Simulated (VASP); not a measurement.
# MgSi26C27 (a cell with a defect) in VASP: relaxation of the atoms with PBE

Aim: the relaxation of the atoms of MgSi26C27 (a cell with a defect) with PBE.

All numbers are computed with VASP 6.6.1; they aren't measurements. Logs are shortened: lines on timing, memory, paths and dates and some standing lists are left out, and cuts for length are marked.

## Step 1: The cell of the first run

The cell holds a defect, 54 atoms: a = 9.245 Å, b = 9.245 Å, c = 9.245 Å, α = 60.00°, β = 60.00°, γ = 60.00°.

## Step 2: Relaxation of the atoms, PBE

File INCAR:

```
SYSTEM = MgSi26C27
  PREC = Accurate
  ENCUT = 520
  EDIFF = 1E-6
  ISMEAR = -1
  SIGMA = 0.01
  LREAL = Auto
  LASPH = .True.
  NELM = 60
  ALGO = Normal
  ISIF = 2
  LWAVE = .False.
  LCHARG = .False.
  GGA = PE
  IBRION = 2
  NSW = 60
  EDIFFG = -0.03
  NELECT = 216.0
  LUSENCCL = .False.
```

File KPOINTS:

```
regular mesh
0
Gamma
  3 3 3
  0 0 0
```

File POSCAR:

```
MgSi26C27
1.0
    0.0000000000      6.5370000000      6.5370000000
    6.5370000000      0.0000000000      6.5370000000
    6.5370000000      6.5370000000      0.0000000000
Mg Si C
1 26 27
Direct
    0.0000000000      0.0000000000      0.0000000000
    0.0000000000      0.0000000000      0.3333333333
    0.0000000000      0.0000000000      0.6666666667
    0.0000000000      0.3333333333      0.0000000000
    0.0000000000      0.3333333333      0.3333333333
    0.0000000000      0.3333333333      0.6666666667
    0.0000000000      0.6666666667      0.0000000000
    0.0000000000      0.6666666667      0.3333333333
    0.0000000000      0.6666666667      0.6666666667
    0.3333333333      0.0000000000      0.0000000000
    0.3333333333      0.0000000000      0.3333333333
    0.3333333333      0.0000000000      0.6666666667
    0.3333333333      0.3333333333      0.0000000000
    0.3333333333      0.3333333333      0.3333333333
    0.3333333333      0.3333333333      0.6666666667
    0.3333333333      0.6666666667      0.0000000000
    0.3333333333      0.6666666667      0.3333333333
    0.3333333333      0.6666666667      0.6666666667
    0.6666666667      0.0000000000      0.0000000000
    0.6666666667      0.0000000000      0.3333333333
    0.6666666667      0.0000000000      0.6666666667
    0.6666666667      0.3333333333      0.0000000000
    0.6666666667      0.3333333333      0.3333333333
    0.6666666667      0.3333333333      0.6666666667
    0.6666666667      0.6666666667      0.0000000000
    0.6666666667      0.6666666667      0.3333333333
    0.6666666667      0.6666666667      0.6666666667
    0.0833333333      0.0833333333      0.0833333333
    0.0833333333      0.0833333333      0.4166666667
    0.0833333333      0.0833333333      0.7500000000
    0.0833333333      0.4166666667      0.0833333333
    0.0833333333      0.4166666667      0.4166666667
    0.0833333333      0.4166666667      0.7500000000
    0.0833333333      0.7500000000      0.0833333333
    0.0833333333      0.7500000000      0.4166666667
    0.0833333333      0.7500000000      0.7500000000
    0.4166666667      0.0833333333      0.0833333333
    0.4166666667      0.0833333333      0.4166666667
    0.4166666667      0.0833333333      0.7500000000
    0.4166666667      0.4166666667      0.0833333333
    0.4166666667      0.4166666667      0.4166666667
    0.4166666667      0.4166666667      0.7500000000
    0.4166666667      0.7500000000      0.0833333333
    0.4166666667      0.7500000000      0.4166666667
    0.4166666667      0.7500000000      0.7500000000
    0.7500000000      0.0833333333      0.0833333333
    0.7500000000      0.0833333333      0.4166666667
    0.7500000000      0.0833333333      0.7500000000
    0.7500000000      0.4166666667      0.0833333333
    0.7500000000      0.4166666667      0.4166666667
    0.7500000000      0.4166666667      0.7500000000
    0.7500000000      0.7500000000      0.0833333333
    0.7500000000      0.7500000000      0.4166666667
    0.7500000000      0.7500000000      0.7500000000
```

Potentials or basis: VASP PAW PBE potentials, release 64 (Mg, Si, C).

Started as:

```bash
> cat potpaw_PBE.64/Mg/POTCAR potpaw_PBE.64/Si/POTCAR potpaw_PBE.64/C/POTCAR > POTCAR
> mpirun -np 1 vasp_std > vasp.out
```

OUTCAR:

```text
SYSTEM = MgSi26C27
   PREC = Accurate
   ENCUT = 520
   EDIFF = 1E-6
   ISMEAR = -1
   LREAL = Auto
   LASPH = .True.
   NELM = 60
   ISIF = 2
   GGA = PE
   IBRION = 2
   NSW = 60
   EDIFFG = -0.03
   NELECT = 216.0

 ion  position               nearest neighbor table
   1  0.000  0.000  0.000-  28 1.89  30 1.89  34 1.89  46 1.89   7 3.08   8 3.08  10 3.08  12 3.08
                            16 3.08  19 3.08  20 3.08  22 3.08   2 3.08   3 3.08   4 3.08   6 3.08
   2  0.000  0.000  0.333-  28 1.89  29 1.89  35 1.89  47 1.89  10 3.08  11 3.08  17 3.08  20 3.08
                            23 3.08   1 3.08   4 3.08   5 3.08   8 3.08  21 3.08   9 3.08   3 3.08
   3  0.000  0.000  0.667-  30 1.89  29 1.89  36 1.89  48 1.89  12 3.08  18 3.08  19 3.08  21 3.08
                            24 3.08   1 3.08   6 3.08   7 3.08   9 3.08  11 3.08   5 3.08   2 3.08
   4  0.000  0.333  0.000-  28 1.89  31 1.89  33 1.89  49 1.89  10 3.08  13 3.08  15 3.08  22 3.08
                            23 3.08   1 3.08   2 3.08   5 3.08   6 3.08   9 3.08  25 3.08   7 3.08
   5  0.000  0.333  0.333-  29 1.89  31 1.89  50 1.89  32 1.89  14 3.08  23 3.08   2 3.08   4 3.08
                            11 3.08  13 3.08   3 3.08   7 3.08  24 3.08  26 3.08   6 3.08   8 3.08
   6  0.000  0.333  0.667-  30 1.89  32 1.89  33 1.89  51 1.89  15 3.08  22 3.08  24 3.08   1 3.08
                             3 3.08   4 3.08  12 3.08  14 3.08  27 3.08   8 3.08   9 3.08   5 3.08
   7  0.000  0.667  0.000-  34 1.89  31 1.89  36 1.89  52 1.89  16 3.08  18 3.08  19 3.08  25 3.08
                            26 3.08   1 3.08   3 3.08   8 3.08   9 3.08  13 3.08   5 3.08   4 3.08
   8  0.000  0.667  0.333-  32 1.89  34 1.89  35 1.89  53 1.89  17 3.08  20 3.08  26 3.08   1 3.08
                             2 3.08   7 3.08  16 3.08  14 3.08  27 3.08   5 3.08   9 3.08   6 3.08
   9  0.000  0.667  0.667-  36 1.89  35 1.89  33 1.89  54 1.89  25 3.08  27 3.08   3 3.08   7 3.08
[... 62 lines left out ...]
  53  0.750  0.750  0.417-   8 1.89  20 1.89  26 1.89  27 1.89
  54  0.750  0.750  0.750-  27 1.89  21 1.89  25 1.89   9 1.89

  LATTYP: Found a face centered cubic cell.
 ALAT       =    13.0740000000

  Lattice vectors:

 A1 = (   0.0000000000,   6.5370000000,   6.5370000000)
 A2 = (   6.5370000000,   0.0000000000,   6.5370000000)
 A3 = (   6.5370000000,   6.5370000000,   0.0000000000)

Analysis of symmetry for initial positions (statically):
=====================================================================
 Subroutine PRICEL returns:
 Original cell was already a primitive cell.

 Routine SETGRP: Setting up the symmetry group for a
 face centered cubic supercell.

 Subroutine GETGRP returns: Found 24 space group operations
 (whereof 24 operations were pure point group operations)
 out of a pool of 48 trial point group operations.

The static configuration has the point symmetry T_d .

Analysis of symmetry for dynamics (positions and initial velocities):
=====================================================================
 Subroutine PRICEL returns:
 Original cell was already a primitive cell.

 Routine SETGRP: Setting up the symmetry group for a
 face centered cubic supercell.

 Subroutine GETGRP returns: Found 24 space group operations
 (whereof 24 operations were pure point group operations)
 out of a pool of 48 trial point group operations.

The dynamic configuration has the point symmetry T_d .

 Subroutine INISYM returns: Found 24 space group operations
 (whereof 24 operations are pure point group operations),
 and found     1 'primitive' translations

----------------------------------------------------------------------------------------

                                     Primitive cell

  volume of cell :     558.6830

  direct lattice vectors                    reciprocal lattice vectors
     0.000000000  6.537000000  6.537000000    -0.076487685  0.076487685  0.076487685
     6.537000000  0.000000000  6.537000000     0.076487685 -0.076487685  0.076487685
     6.537000000  6.537000000  0.000000000     0.076487685  0.076487685 -0.076487685

  length of vectors
     9.244714057  9.244714057  9.244714057     0.132480557  0.132480557  0.132480557

  position of ions in fractional coordinates (direct lattice)
     0.000000000  0.000000000  0.000000000
     0.000000000  0.000000000  0.333333333
     0.000000000  0.000000000  0.666666667
     0.000000000  0.333333333  0.000000000
     0.000000000  0.333333333  0.333333333
     0.000000000  0.333333333  0.666666667
[... 46 lines left out ...]
     0.750000000  0.750000000  0.416666667
     0.750000000  0.750000000  0.750000000

  ion indices of the primitive-cell ions
   primitive index   ion index
                 1           1
                 2           2
[... 67 lines left out ...]

  Length of vectors
     0.044160186  0.044160186  0.044160186

  Shift w.r.t. Gamma in fractional coordinates (k-lattice)
     0.000000000  0.000000000  0.000000000

 Subroutine IBZKPT returns following result:
 ===========================================

 Found      4 irreducible k-points:

 Following reciprocal coordinates:
            Coordinates               Weight
  0.000000  0.000000  0.000000      1.000000
  0.333333  0.000000  0.000000      8.000000
  0.333333  0.333333  0.000000      6.000000
 -0.333333  0.333333  0.000000     12.000000
   k-points           NKPTS =      4   k-points in BZ     NKDIM =      4   number of bands    NBANDS=    136
   number of dos      NEDOS =    301   number of ions     NIONS =     54
   total plane-waves  NPLWV = 343000
   dimension x,y,z NGX =    70 NGY =   70 NGZ =   70
   dimension x,y,z NGXF=   140 NGYF=  140 NGZF=  140
   ions per type =               1  26  27
   NGX,Y,Z   is equivalent  to a cutoff of  12.59, 12.59, 12.59 a.u.
   NGXF,Y,Z  is equivalent  to a cutoff of  25.18, 25.18, 25.18 a.u.
 SYSTEM =  MgSi26C27
   PREC   = accura    normal or accurate (medium, high low for compatibility)
   ISTART =      0    job   : 0-new  1-cont  2-samecut
   ICHARG =      2    charge: 1-file 2-atom 10-const
   ISPIN  =      1    spin polarized calculation?
   LNONCOLLINEAR =      F non collinear calculations
   LSORBIT =      F    spin-orbit coupling
   LASPH  =      T    aspherical Exc in radial PAW
   ENCUT  =  520.0 eV  38.22 Ry    6.18 a.u.  17.19 17.19 17.19*2*pi/ulx,y,z
   NELM   =     60;   NELMIN=  2; NELMDL= -5     # of ELM steps
   EDIFF  = 0.1E-05   stopping-criterion for ELM
   LREAL  =      T    real-space projection
   EDIFFG = -.3E-01   stopping-criterion for IOM
   NSW    =     60    number of steps for IOM
   IBRION =      2    ionic relax: 0-MD 1-quasi-New 2-CG
   NFREE  =      1    steps in history (QN), initial steepest desc. (CG)
   ISIF   =      2    stress and relaxation
   ISYM   =      2    0-nonsym 1-usesym 2-fastsym
   POTIM  = 0.5000    time-step for ionic-motion
   TEBEG  =    0.0;   TEEND  =   0.0 temperature during run
   PSTRESS=    0.0 pullay stress
   NELECT =     216.0000    total number of electrons
   NUPDOWN=      -1.0000    fix difference up-down
   EMIN   =  10.00;   EMAX   =-10.00  energy-range for DOS
   EFERMI =   0.00;   METHOD = LEGACY
   ISMEAR =    -1;   SIGMA  =   0.01  broadening in eV -4-tet -1-fermi 0-gaus
   EFERMI_NEDOS =   21; number of points for ismear=-14 and -15
   IALGO  =     38    algorithm
   IMIX   =      4    mixing-type and parameters
     AMIX     =   0.40;   BMIX     =  1.00
     AMIX_MAG =   1.60;   BMIX_MAG =  1.00
  volume/ion in A,a.u.               =      10.35        69.82
  Fermi-wavevector in a.u.,A,eV,Ry     =   1.192626  2.253736 19.352338  1.422357
  Thomas-Fermi vector in A             =   2.328660
   LORBIT       =      0    0 simple, 1 ext, 2 COOP (PROOUT), +10 PAW based schemes
   GGA     = PE    functional components
   LHFCALC =     F    Hartree Fock is set to
   AEXX    =    0.0000 exact exchange contribution
   IVDW    =     0    specifies the selected vdW correction
   LEPSILON=     F    determine dielectric tensor
   LRPA    =     F    only Hartree local field effects (RPA)
 conjugate gradient relaxation of ions
 non-spin polarized calculation
  energy-cutoff  :      520.00
  volume of cell :      558.68
 maximum number of plane-waves:     15070
 NGX is ok and might be reduce to    70

--------------------------------------- Ionic step        1  -------------------------------------------

 number of electron     216.0000000 magnetization

 Free energy of the ion-electron system (eV)
  ---------------------------------------------------
  ext. energy  EPLUGINS =         0.00000000
  ---------------------------------------------------
  free energy    TOTEN  =      -379.61031799 eV

  energy without entropy =     -379.61031799  energy(sigma->0) =     -379.61031799

------------------------ aborting loop because EDIFF is reached ----------------------------------------

  FORCE on cell =-STRESS in cart. coord.  units (eV):
  Direction    XX          YY          ZZ          XY          YZ          ZX
  --------------------------------------------------------------------------------------
  -------------------------------------------------------------------------------------
  Total       43.1311597     43.1311597     43.1311597     -0.0000000     -0.0000000      0.0000000
  in kB      123.6904779    123.6904779    123.6904779     -0.0000000     -0.0000000      0.0000000
  external PRESSURE =     123.6904779 kB  Pullay stress =       0.0000000 kB
[... 515 lines left out ...]
--------------------------------------- Ionic step        7  -------------------------------------------

 number of electron     216.0000004 magnetization

 Free energy of the ion-electron system (eV)
  ---------------------------------------------------
  ext. energy  EPLUGINS =         0.00000000
  ---------------------------------------------------
  free energy    TOTEN  =      -381.35026496 eV

  energy without entropy =     -381.35026496  energy(sigma->0) =     -381.35026496

 E-fermi :   8.8496     XC(G=0): -11.3688

 val. band max:        8.6067087599   @ k =   0.0000   0.0000   0.0000
 cond. band min:       9.4844633723   @ k =   0.3333   0.3333   0.0000
 fundamental gap:      0.8777546124
 Fermi energy:         8.8496166432

 k-point     1 :       0.0000    0.0000    0.0000
  band No.  band energies     occupation
      1      -7.4661      2.00000
      2      -5.4929      2.00000
      3      -5.4478      2.00000
      4      -5.4478      2.00000
      5      -5.4478      2.00000
      6      -5.4259      2.00000
[... 481 lines left out ...]
    119      13.0232      0.00000
    120      13.0285      0.00000
 [bands above 120 left out]

------------------------ aborting loop because EDIFF is reached ----------------------------------------

  FORCE on cell =-STRESS in cart. coord.  units (eV):
  Direction    XX          YY          ZZ          XY          YZ          ZX
  --------------------------------------------------------------------------------------
  -------------------------------------------------------------------------------------
  Total       43.3997705     43.3997705     43.3997705     -0.0000000      0.0000000      0.0000000
  in kB      124.4607933    124.4607933    124.4607933     -0.0000000      0.0000000      0.0000000
  external PRESSURE =     124.4607933 kB  Pullay stress =       0.0000000 kB
[... 69 lines left out ...]
  FREE ENERGIE OF THE ION-ELECTRON SYSTEM (eV)
  ---------------------------------------------------
  free  energy   TOTEN  =      -381.3502649580 eV

  energy  without entropy=     -381.3502649580  energy(sigma->0) =     -381.35026496

 reached required accuracy - stopping structural energy minimisation
```

It took 11 min on 1 × NVIDIA H100 80GB with 1 thread of Intel Xeon Platinum 8481C at 2.70GHz (Sapphire Rapids), shared host; peak memory 1.6 GiB.

What came out:

```
Free energy                  : -381.3503 eV
Energy gained by relaxing    : 32.2 meV/atom
Ionic steps                  : 7
Largest force after relaxing : 0.030 eV/Å
```

Forces in eV/Å, atoms in the order of the input:
```
Mg   0.000  0.000  0.000
Si   0.021  0.021 -0.006
Si  -0.021 -0.021 -0.006
Si   0.021 -0.006  0.021
Si  -0.002  0.002  0.002
Si   0.006 -0.021  0.021
Si  -0.021 -0.006 -0.021
Si   0.006  0.021 -0.021
Si   0.014 -0.014 -0.014
Si  -0.006  0.021  0.021
Si   0.002 -0.002  0.002
Si  -0.021  0.006  0.021
Si   0.002  0.002 -0.002
Si  -0.002 -0.002 -0.002
Si   0.000  0.000 -0.023
Si  -0.021  0.021  0.006
Si   0.000 -0.023  0.000
Si   0.023  0.000  0.000
Si  -0.006 -0.021 -0.021
Si   0.021  0.006 -0.021
Si  -0.014  0.014 -0.014
Si   0.021 -0.021  0.006
Si  -0.023  0.000  0.000
Si   0.000  0.023  0.000
Si  -0.014 -0.014  0.014
Si   0.000  0.000  0.023
Si   0.014  0.014  0.014
C   -0.007 -0.007 -0.007
C    0.000  0.000  0.028
C    0.007  0.007 -0.007
C    0.000  0.028  0.000
C   -0.028  0.000  0.000
C   -0.002  0.002  0.013
C    0.007 -0.007  0.007
C   -0.002  0.013  0.002
C   -0.013  0.002  0.002
C    0.028  0.000  0.000
C    0.000 -0.028  0.000
C    0.002 -0.002  0.013
C    0.000  0.000 -0.028
C    0.001  0.001  0.001
C   -0.001 -0.001  0.001
C    0.002  0.013 -0.002
C   -0.001  0.001 -0.001
C   -0.013 -0.002 -0.002
C   -0.007  0.007  0.007
C    0.013 -0.002  0.002
C    0.002 -0.013  0.002
C    0.013  0.002 -0.002
C    0.001 -0.001 -0.001
C   -0.002 -0.013 -0.002
C    0.002  0.002 -0.013
C   -0.002 -0.002 -0.013
C    0.000  0.000  0.000
```

Step by step:
| step | energy change (eV) | largest force (eV/Å) | pressure (GPa) |
| --- | --- | --- | --- |
| 1 | 0.0000 | 4.6415 | 12.37 |
| 2 | -0.3785 | 2.8516 | 13.48 |
| 3 | -1.5765 | 0.6664 | 12.39 |
| 4 | -1.7227 | 0.2585 | 12.45 |
| 5 | -1.7338 | 0.1633 | 12.42 |
| 6 | -1.7396 | 0.0657 | 12.46 |
| 7 | -1.7399 | 0.0299 | 12.45 |

Final structure:
```
CELL_PARAMETERS angstrom
0.00000 6.53700 6.53700
6.53700 0.00000 6.53700
6.53700 6.53700 0.00000
ATOMIC_POSITIONS crystal
Mg 0.00000 0.00000 0.00000
Si 0.00220 0.00220 0.32970
Si 0.00220 0.00220 0.66589
Si 0.00220 0.32970 0.00220
Si 0.00163 0.33279 0.33279
Si 0.00220 0.32970 0.66589
Si 0.00220 0.66589 0.00220
Si 0.00220 0.66589 0.32970
Si 0.00070 0.66643 0.66643
Si 0.32970 0.00220 0.00220
Si 0.33279 0.00163 0.33279
Si 0.32970 0.00220 0.66589
Si 0.33279 0.33279 0.00163
Si 0.33279 0.33279 0.33279
Si 0.33269 0.33269 0.66731
Si 0.32970 0.66589 0.00220
Si 0.33269 0.66731 0.33269
Si 0.33269 0.66731 0.66731
Si 0.66589 0.00220 0.00220
Si 0.66589 0.00220 0.32970
Si 0.66643 0.00070 0.66643
Si 0.66589 0.32970 0.00220
Si 0.66731 0.33269 0.33269
Si 0.66731 0.33269 0.66731
Si 0.66643 0.66643 0.00070
Si 0.66731 0.66731 0.33269
Si 0.66643 0.66643 0.66643
C 0.09049 0.09049 0.09049
C 0.08226 0.08226 0.41774
C 0.09049 0.09049 0.72854
C 0.08226 0.41774 0.08226
C 0.08226 0.41774 0.41774
C 0.08294 0.41649 0.75029
C 0.09049 0.72854 0.09049
C 0.08294 0.75029 0.41649
C 0.08294 0.75029 0.75029
C 0.41774 0.08226 0.08226
C 0.41774 0.08226 0.41774
C 0.41649 0.08294 0.75029
C 0.41774 0.41774 0.08226
C 0.41665 0.41665 0.41665
C 0.41665 0.41665 0.75006
C 0.41649 0.75029 0.08294
C 0.41665 0.75006 0.41665
C 0.41649 0.75029 0.75029
C 0.72854 0.09049 0.09049
C 0.75029 0.08294 0.41649
C 0.75029 0.08294 0.75029
C 0.75029 0.41649 0.08294
C 0.75006 0.41665 0.41665
C 0.75029 0.41649 0.75029
C 0.75029 0.75029 0.08294
C 0.75029 0.75029 0.41649
C 0.75000 0.75000 0.75000
```

Caveat: the cell carries a net charge on a neutralising background, which shifts energy and pressure; the cell is charged against a uniform background, so pressure and absolute levels hang on convention.
